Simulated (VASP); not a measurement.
# K2S (Fm-3m) in VASP: notebook

The runs below take K2S through single point, with PBE.

Everything below comes from runs of VASP 6.6.1. Logs are shortened: lines on timing, memory, paths and dates and some standing lists are left out, and cuts for length are marked.

### Step 1. The cell of the first run

Symmetry: Fm-3m, No. 225, cubic system. Conventional cell: a = 7.463 Å, b = 7.463 Å, c = 7.463 Å, α = 90.00°, β = 90.00°, γ = 90.00°. Within 4.3 Å of K (site symmetry -43m) lie 4 S at 3.23 Å and 6 K at 3.73 Å. Within 4.3 Å of S (site symmetry m-3m) lie 8 K at 3.23 Å.

### Step 2. Single point, PBE

Input file INCAR:

```
SYSTEM = K2S
ALGO = Normal ; EDIFF = 1E-6
ENCUT = 500 ; GGA = PE
GGA_COMPAT = .False. ; ISIF = 2
ISMEAR = -1 ; LASPH = .True.
LCHARG = .False. ; LREAL = .False.
LWAVE = .False. ; NBANDS = 19
NELM = 120 ; PREC = Accurate
SIGMA = 0.05
```

Input file KPOINTS:

```
k-points
0
Gamma
  6 6 6
  0 0 0
```

Input file POSCAR:

```
K2S
1.0
    0.0000000000      3.7314894447      3.7314894447
    3.7314894447      0.0000000000      3.7314894447
    3.7314894447      3.7314894447      0.0000000000
K S
2 1
Direct
    0.2500000000      0.2500000000      0.2500000000
    0.7500000000      0.7500000000      0.7500000000
    0.0000000000      0.0000000000      0.0000000000
```

Potentials or basis: VASP PAW PBE potentials, release 64 (K_sv, S).

The run is started by

```console
$ cat potpaw_PBE.64/K_sv/POTCAR potpaw_PBE.64/S/POTCAR > POTCAR
$ mpirun -np 1 vasp_std > vasp.out
```

OUTCAR:

```text
SYSTEM = K2S
   EDIFF = 1E-6
   ENCUT = 500
   GGA = PE
   ISIF = 2
   ISMEAR = -1
   LASPH = .True.
   LREAL = .False.
   NELM = 120
   PREC = Accurate

 ion  position               nearest neighbor table
   1  0.250  0.250  0.250-   3 3.23   3 3.23   3 3.23   3 3.23   2 3.73   2 3.73   2 3.73   2 3.73
                             2 3.73   2 3.73
   2  0.750  0.750  0.750-   3 3.23   3 3.23   3 3.23   3 3.23   1 3.73   1 3.73   1 3.73   1 3.73
                             1 3.73   1 3.73
   3  0.000  0.000  0.000-   1 3.23   2 3.23   2 3.23   2 3.23   2 3.23   1 3.23   1 3.23   1 3.23

  LATTYP: Found a face centered cubic cell.
 ALAT       =     7.4629788894

  Lattice vectors:

 A1 = (   0.0000000000,   3.7314894447,   3.7314894447)
 A2 = (   3.7314894447,   0.0000000000,   3.7314894447)
 A3 = (   3.7314894447,   3.7314894447,   0.0000000000)

Analysis of symmetry for initial positions (statically):
=====================================================================
 Subroutine PRICEL returns:
 Original cell was already a primitive cell.

 Routine SETGRP: Setting up the symmetry group for a
 face centered cubic supercell.

 Subroutine GETGRP returns: Found 48 space group operations
 (whereof 48 operations were pure point group operations)
 out of a pool of 48 trial point group operations.

The static configuration has the point symmetry O_h .

Analysis of symmetry for dynamics (positions and initial velocities):
=====================================================================
 Subroutine PRICEL returns:
 Original cell was already a primitive cell.

 Routine SETGRP: Setting up the symmetry group for a
 face centered cubic supercell.

 Subroutine GETGRP returns: Found 48 space group operations
 (whereof 48 operations were pure point group operations)
 out of a pool of 48 trial point group operations.

The dynamic configuration has the point symmetry O_h .

 Subroutine INISYM returns: Found 48 space group operations
 (whereof 48 operations are pure point group operations),
 and found     1 'primitive' translations

----------------------------------------------------------------------------------------

                                     Primitive cell

  volume of cell :     103.9146

  direct lattice vectors                    reciprocal lattice vectors
     0.000000000  3.731489445  3.731489445    -0.133994751  0.133994751  0.133994751
     3.731489445  0.000000000  3.731489445     0.133994751 -0.133994751  0.133994751
     3.731489445  3.731489445  0.000000000     0.133994751  0.133994751 -0.133994751

  length of vectors
     5.277122981  5.277122981  5.277122981     0.232085717  0.232085717  0.232085717

  position of ions in fractional coordinates (direct lattice)
     0.250000000  0.250000000  0.250000000
     0.750000000  0.750000000  0.750000000
     0.000000000  0.000000000  0.000000000

  ion indices of the primitive-cell ions
   primitive index   ion index
                 1           1
                 2           2
                 3           3

----------------------------------------------------------------------------------------

 KPOINTS: k-points

Automatic generation of k-mesh.
 Grid dimensions read from file:
 generate k-points for:    6    6    6

 Generating k-lattice:

  Cartesian coordinates                     Fractional coordinates (reciprocal lattice)
    -0.022332459  0.022332459  0.022332459     0.166666667  0.000000000  0.000000000
     0.022332459 -0.022332459  0.022332459     0.000000000  0.166666667  0.000000000
     0.022332459  0.022332459 -0.022332459     0.000000000  0.000000000  0.166666667

  Length of vectors
     0.038680953  0.038680953  0.038680953

  Shift w.r.t. Gamma in fractional coordinates (k-lattice)
     0.000000000  0.000000000  0.000000000

 Subroutine IBZKPT returns following result:
 ===========================================

 Found     16 irreducible k-points:

 Following reciprocal coordinates:
            Coordinates               Weight
  0.000000  0.000000  0.000000      1.000000
  0.166667  0.000000  0.000000      8.000000
  0.333333  0.000000  0.000000      8.000000
  0.500000  0.000000  0.000000      4.000000
  0.166667  0.166667  0.000000      6.000000
  0.333333  0.166667  0.000000     24.000000
[... 8 lines left out ...]
 -0.333333  0.333333  0.166667     24.000000
 -0.333333  0.500000  0.166667     12.000000
   k-points           NKPTS =     16   k-points in BZ     NKDIM =     16   number of bands    NBANDS=     19
   number of dos      NEDOS =    301   number of ions     NIONS =      3
   total plane-waves  NPLWV =  64000
   dimension x,y,z NGX =    40 NGY =   40 NGZ =   40
   dimension x,y,z NGXF=    80 NGYF=   80 NGZF=   80
   ions per type =               2   1
   NGX,Y,Z   is equivalent  to a cutoff of  12.60, 12.60, 12.60 a.u.
   NGXF,Y,Z  is equivalent  to a cutoff of  25.20, 25.20, 25.20 a.u.
 SYSTEM =  K2S
   PREC   = accura    normal or accurate (medium, high low for compatibility)
   ISTART =      0    job   : 0-new  1-cont  2-samecut
   ICHARG =      2    charge: 1-file 2-atom 10-const
   ISPIN  =      1    spin polarized calculation?
   LNONCOLLINEAR =      F non collinear calculations
   LSORBIT =      F    spin-orbit coupling
   LASPH  =      T    aspherical Exc in radial PAW
   ENCUT  =  500.0 eV  36.75 Ry    6.06 a.u.   9.62  9.62  9.62*2*pi/ulx,y,z
   NELM   =    120;   NELMIN=  2; NELMDL= -5     # of ELM steps
   EDIFF  = 0.1E-05   stopping-criterion for ELM
   LREAL  =      F    real-space projection
[... 7 lines left out ...]
   TEBEG  =    0.0;   TEEND  =   0.0 temperature during run
   PSTRESS=    0.0 pullay stress
   NELECT =      24.0000    total number of electrons
   NUPDOWN=      -1.0000    fix difference up-down
   EMIN   =  10.00;   EMAX   =-10.00  energy-range for DOS
   EFERMI =   0.00;   METHOD = LEGACY
   ISMEAR =    -1;   SIGMA  =   0.05  broadening in eV -4-tet -1-fermi 0-gaus
   EFERMI_NEDOS =   21; number of points for ismear=-14 and -15
   IALGO  =     38    algorithm
   IMIX   =      4    mixing-type and parameters
     AMIX     =   0.40;   BMIX     =  1.00
     AMIX_MAG =   1.60;   BMIX_MAG =  1.00
  volume/ion in A,a.u.               =      34.64       233.75
  Fermi-wavevector in a.u.,A,eV,Ry     =   1.004430  1.898098 13.726642  1.008880
  Thomas-Fermi vector in A             =   2.137045
   LORBIT       =      0    0 simple, 1 ext, 2 COOP (PROOUT), +10 PAW based schemes
   GGA     = PE    functional components
   LHFCALC =     F    Hartree Fock is set to
   AEXX    =    0.0000 exact exchange contribution
   IVDW    =     0    specifies the selected vdW correction
   LEPSILON=     F    determine dielectric tensor
   LRPA    =     F    only Hartree local field effects (RPA)
 non-spin polarized calculation
  energy-cutoff  :      500.00
  volume of cell :      103.91
 maximum number of plane-waves:      2685
 NGX is ok and might be reduce to    40
   NGX = 19   NGY = 19   NGZ = 19

 number of electron      24.0000000 magnetization

 Free energy of the ion-electron system (eV)
  ---------------------------------------------------
  ext. energy  EPLUGINS =         0.00000000
  ---------------------------------------------------
  free energy    TOTEN  =        -9.42079430 eV

  energy without entropy =       -9.42079430  energy(sigma->0) =       -9.42079430

 E-fermi :   0.7934     XC(G=0):  -7.2519

 val. band max:       -0.4245104743   @ k =   0.5000   0.5000   0.0000
 cond. band min:       1.8961631146   @ k =   0.0000   0.0000   0.0000
 fundamental gap:      2.3206735890
 Fermi energy:         0.7933566936

 k-point     1 :       0.0000    0.0000    0.0000
  band No.  band energies     occupation
      1     -29.6893      2.00000
      2     -29.6144      2.00000
      3     -13.2758      2.00000
      4     -13.2758      2.00000
      5     -13.2758      2.00000
      6     -13.0534      2.00000
[... 11 lines left out ...]
     18       6.9671      0.00000
     19       7.8660      0.00000

 k-point     2 :       0.1667    0.0000    0.0000
  band No.  band energies     occupation
      1     -29.6841      2.00000
      2     -29.6192      2.00000
      3     -13.2698      2.00000
      4     -13.2627      2.00000
      5     -13.2627      2.00000
      6     -13.0915      2.00000
[... 11 lines left out ...]
     18       7.1215      0.00000
     19       7.3814      0.00000

 k-point     3 :       0.3333    0.0000    0.0000
  band No.  band energies     occupation
      1     -29.6699      2.00000
      2     -29.6325      2.00000
      3     -13.2608      2.00000
      4     -13.2257      2.00000
      5     -13.2257      2.00000
      6     -13.1609      2.00000
[... 11 lines left out ...]
     18       7.1842      0.00000
     19       7.1846      0.00000

 k-point     4 :       0.5000    0.0000    0.0000
  band No.  band energies     occupation
      1     -29.6511      2.00000
      2     -29.6510      2.00000
      3     -13.2608      2.00000
      4     -13.1894      2.00000
      5     -13.1761      2.00000
      6     -13.1761      2.00000
[... 11 lines left out ...]
     18       7.1322      0.00000
     19       7.2521      0.00000

 k-point     5 :       0.1667    0.1667    0.0000
  band No.  band energies     occupation
      1     -29.6828      2.00000
      2     -29.6204      2.00000
      3     -13.2900      2.00000
      4     -13.2900      2.00000
      5     -13.2062      2.00000
      6     -13.1615      2.00000
[... 11 lines left out ...]
     18       6.9340      0.00000
     19       6.9340      0.00000
[... 158 lines left out ...]
      2     -29.6382      2.00000
      3     -13.4589      2.00000
      4     -13.3320      2.00000
      5     -13.3320      2.00000
      6     -13.0194      2.00000
[... 11 lines left out ...]
     18       7.0929      0.00000
     19       7.1973      0.00000

 k-point    14 :       0.5000    0.3333    0.1667
  band No.  band energies     occupation
      1     -29.6634      2.00000
      2     -29.6384      2.00000
      3     -13.3711      2.00000
      4     -13.3141      2.00000
      5     -13.2439      2.00000
      6     -13.1129      2.00000
[... 11 lines left out ...]
     18       7.0956      0.00000
     19       7.5100      0.00000

 k-point    15 :      -0.3333    0.3333    0.1667
  band No.  band energies     occupation
      1     -29.6508      2.00000
      2     -29.6507      2.00000
      3     -13.4054      2.00000
      4     -13.3322      2.00000
      5     -13.1815      2.00000
      6     -13.1792      2.00000
[... 11 lines left out ...]
     18       6.8132      0.00000
     19       7.4893      0.00000

 k-point    16 :      -0.3333    0.5000    0.1667
  band No.  band energies     occupation
      1     -29.6568      2.00000
      2     -29.6444      2.00000
      3     -13.4425      2.00000
      4     -13.3494      2.00000
      5     -13.2561      2.00000
      6     -13.0999      2.00000
[... 11 lines left out ...]
     18       7.0295      0.00000
     19       7.2541      0.00000

------------------------ aborting loop because EDIFF is reached ----------------------------------------

  FORCE on cell =-STRESS in cart. coord.  units (eV):
  Direction    XX          YY          ZZ          XY          YZ          ZX
  --------------------------------------------------------------------------------------
  -------------------------------------------------------------------------------------
  Total        0.0173972      0.0173972      0.0173972      0.0000000      0.0000000     -0.0000000
  in kB        0.2682331      0.2682331      0.2682331      0.0000000      0.0000000     -0.0000000
  external PRESSURE =       0.2682331 kB  Pullay stress =       0.0000000 kB

 VOLUME and BASIS-vectors are now :
 -----------------------------------------------------------------------------
  energy-cutoff  :      500.00
  volume of cell :      103.91
      direct lattice vectors                 reciprocal lattice vectors
     0.000000000  3.731489445  3.731489445    -0.133994751  0.133994751  0.133994751
     3.731489445  0.000000000  3.731489445     0.133994751 -0.133994751  0.133994751
     3.731489445  3.731489445  0.000000000     0.133994751  0.133994751 -0.133994751

 POSITION                                       TOTAL-FORCE (eV/Angst)
 -----------------------------------------------------------------------------------
      1.86574      1.86574      1.86574         0.000000      0.000000      0.000000
      5.59723      5.59723      5.59723        -0.000000     -0.000000     -0.000000
      0.00000      0.00000      0.00000         0.000000     -0.000000      0.000000
 -----------------------------------------------------------------------------------
    total drift:                               -0.000000     -0.000000      0.000000

  FREE ENERGIE OF THE ION-ELECTRON SYSTEM (eV)
  ---------------------------------------------------
  free  energy   TOTEN  =        -9.4207942955 eV

  energy  without entropy=       -9.4207942955  energy(sigma->0) =       -9.42079430
```

Run time: 54 s. Hardware: 1 thread of Intel Xeon 8259CL, shared host; peak memory 0.24 GiB.

What came out:

* Free energy: -9.4208 eV
* Pressure: 0.0 GPa
* Band gap on the k mesh: 2.32 eV (least direct gap 2.49 eV)

Levels at points of the mesh, in eV from the valence-band top:
```csv
k point,band 10,band 11,band 12,band 13,band 14,band 15
"(0.00, 0.00, 0.00)",-0.17,-0.17,-0.17,2.32,5.46,5.46
"(0.50, 0.00, 0.00)",-0.60,-0.06,-0.06,4.67,4.91,5.78
"(0.50, 0.50, 0.00)",-0.72,0.00,0.00,3.50,5.24,6.47
```

(Continued in part 2 of 2.)
